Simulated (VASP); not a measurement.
## CoPtO2: single point with PBE

Crystal: CoPtO2.

```xyz
4
Lattice="1.4449 0.8342 5.9918 -1.4449 0.8342 5.9918 0.0000 -1.6685 5.9918" Properties=species:S:1:pos:R:3 pbc="T T T"
Co    0.0000    0.0000    8.9877
Pt    0.0000    0.0000    0.0000
O     0.0000    0.0000   15.9515
O     0.0000    0.0000    2.0239
```

```json
{"Program": "VASP 6.6.1", "Task": "single point", "Functional": "PBE", "Potentials or basis": "VASP PAW PBE potentials, release 64 (Co, Pt, O)", "Cutoff": "520 eV", "k mesh": "18 × 18 × 18", "Occupations": "gaussian, width 0.1 eV", "Spin": "no spin polarisation"}
```

| Item | Value |
| --- | --- |
| Pressure | -6.1 GPa |
| Largest force | 0.020 eV/Å |
| Band gap on the k mesh | zero (an odd number of electrons rules out a gap without spin polarisation) |

Forces in eV/Å, atoms in the order of the input:
```
Co   0.000  0.000  0.000
Pt   0.000  0.000  0.000
O    0.000  0.000  0.020
O    0.000  0.000 -0.020
```

Stress tensor (GPa, compression positive):
```
-6.22  0.00  0.00
 0.00 -6.22  0.00
 0.00  0.00 -5.95
```

Levels at points of the mesh, in eV from the Fermi level:
| k point | band 12 | band 13 | band 14 | band 15 | band 16 | band 17 | band 18 | band 19 | band 20 | band 21 |
| --- | --- | --- | --- | --- | --- | --- | --- | --- | --- | --- |
| (0.00, 0.00, 0.00) | -1.76 | -1.76 | -1.47 | -1.47 | -1.33 | 1.81 | 1.81 | 2.64 | 5.59 | 8.69 |
| (0.50, 0.00, 0.00) | -1.28 | -1.16 | -0.94 | 0.03 | 0.93 | 1.26 | 1.28 | 2.64 | 6.75 | 9.87 |
| (0.50, 0.50, 0.00) | -1.62 | -1.15 | -0.98 | 0.03 | 0.12 | 1.69 | 2.07 | 2.66 | 7.36 | 9.03 |
| (0.50, 0.50, 0.50) | -1.68 | -1.68 | -0.76 | -0.65 | -0.65 | 1.40 | 1.40 | 3.92 | 4.50 | 8.65 |

It took 30 min on 1 thread of Intel(R) Xeon(R) Platinum 8259CL CPU @ 2.50GHz (Skylake/Cascade Lake), with other jobs on the host, peak memory 0.83 GiB.

Caveat: the cell stands under tension; spin-orbit coupling is left out, which moves the levels of the heavy elements; an odd number of electrons without spin polarisation forces a metal; a magnetic or distorted state may lie lower; the run has no spin polarisation; semilocal functionals often make such compounds metallic where correlation or magnetic order opens a gap, which also shifts bond lengths. Spin polarisation is off, so any magnetic state and its effect on volume and gap are missing.
